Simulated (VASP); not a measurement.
The system is Sb.

```
Sb
1.0
     2.89686    0.00000    0.00000
    -1.44843    2.50875    0.00000
     0.00000    0.00000    4.49787
Sb
2
Cartesian
  0.0000 1.6725 1.1245
  1.4484 0.8363 3.3734
```

This isn't the form of Sb at room conditions, which is rhombohedral.

| Quantity | Value |
| --- | --- |
| Program | VASP 6.6.1 |
| Task | relaxation of cell and atoms |
| Functional | PBEsol |
| Potentials or basis | VASP PAW PBE potentials, release 64 (Sb) |
| Cutoff | 500 eV |
| k mesh | 6 × 6 × 4 |
| Occupations | gaussian, width 0.1 eV |
| Spin | no spin polarisation |

At the start: pressure 94.9 GPa; volume 16.34 Å³/atom.

Question: Where does the relaxation end?

Answer: Over 10 steps the energy falls by 1936.2 meV/atom and the volume is 26.05 Å³/atom (+59.4 %); space group P6_3/mmc (No. 194, to 0.1 Å) before and after.

Step by step:
```
step  energy change (eV)  largest force (eV/Å)  pressure (GPa)  volume (Å³)
   1              0.0000                0.0000           94.86        32.69
   2             -0.8252                0.0000           -9.74       103.16
   3             -3.7291                0.0000           -3.35        55.71
   4             -3.7529                0.0000           -1.80        54.20
   5             -3.7608                0.0000           -0.01        52.72
   6             -3.8685                0.0000           -1.24        53.07
   7             -3.8686                0.0000           -1.24        53.06
   8             -3.8714                0.0000            0.57        51.72
   9             -3.8722                0.0000           -0.04        52.15
  10             -3.8723                0.0000            0.01        52.10
```

Final structure:
```
Sb
1.0
     3.29204    0.00000    0.00000
    -1.64602    2.85099    0.00000
     0.00000    0.00000    5.55127
Sb
2
Cartesian
  0.0000 1.9007 1.3878
  1.6460 0.9503 4.1635
```

Caveat: the k points lie up to 0.37 Å⁻¹ apart in the final cell, too coarse for converged energies and pressures of a metal; the volume moved by over 15 % at a fixed basis, so the end points are rough; the PAW data sets were made with another functional, which shifts forces and pressure a little.

Cost: the PBEsol cell relaxation behind this (2 atoms in its input) needed 82 s (wall time) on one MPI rank of Intel Xeon (Emerald Rapids). The command was `mpirun -np 1 vasp_std > vasp.out`. The host was shared with other jobs.
